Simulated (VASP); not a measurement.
Input of a VASP 6.6.1 run:

File POSCAR:

```
BN
1.0
    0.0000000000      1.8048245542      1.8048245542
    1.8048245542      0.0000000000      1.8048245542
    1.8048245542      1.8048245542      0.0000000000
B N
1 1
Direct
    0.0000000000      0.0000000000      0.0000000000
    0.2500000000      0.2500000000      0.2500000000
```

File INCAR.step1:

```
SYSTEM = BN
ALGO = Normal ; EDIFF = 1E-8
ENCUT = 500 ; GGA = PE
ISMEAR = 0 ; LASPH = .True.
LCHARG = .False. ; LREAL = .False.
LWAVE = .True. ; NELM = 60
PREC = Accurate ; SIGMA = 0.01
```

The input INCAR.step2:

```
SYSTEM = BN
ALGO = Exact ; EDIFF = 1E-8
ENCUT = 500 ; GGA = PE
ISMEAR = 0 ; ISTART = 1
LASPH = .True. ; LCHARG = .False.
LOPTICS = .True. ; LREAL = .False.
LWAVE = .True. ; NBANDS = 34
NELM = 1 ; PREC = Accurate
SIGMA = 0.01
```

File INCAR.step3:

```
SYSTEM = BN
ALGO = EVGW0 ; EDIFF = 1E-8
ENCUT = 500 ; ENCUTGW = 150.0
GGA = PE ; ISMEAR = 0
ISTART = 1 ; LASPH = .True.
LCHARG = .False. ; LREAL = .False.
LWAVE = .False. ; NBANDS = 34
NBANDSGW = 12 ; NELMGW = 1
NOMEGA = 48 ; PREC = Accurate
PRECFOCK = Fast ; SIGMA = 0.01
```

The input KPOINTS:

```
k-points
0
Gamma
  6 6 6
  0 0 0
```

Potentials or basis: VASP PAW PBE potentials, release 64 (B_GW, N_GW).

Command:

```sh
$ cat potpaw_PBE.64/B_GW/POTCAR potpaw_PBE.64/N_GW/POTCAR > POTCAR
$ cp INCAR.step1 INCAR
$ mpirun -np 1 vasp_std > vasp.out
$ cp INCAR.step2 INCAR
$ mpirun -np 1 vasp_std > vasp.out
$ cp INCAR.step3 INCAR
$ mpirun -np 1 vasp_std > vasp.out
```

Question: Estimate the quasiparticle gap.

Answer: 5.94 eV.

Question: What does it give for the least direct quasiparticle gap?

Answer: 10.98 eV.

Question: Predict the band gap on the k mesh, mean-field level.

Answer: 4.47 eV, indirect (least direct gap 8.84 eV).

Caveat: the k points lie up to 0.50 Å⁻¹ apart; bands, screening cutoff and mesh are small and nothing is extrapolated, so the quasiparticle values aren't converged. A k mesh can miss the band edges.

Run time: the VASP run behind this (2 atoms in its input) needed 3.5 min on one MPI rank of AMD EPYC 7R13. The host was shared with other jobs, which can slow a run.
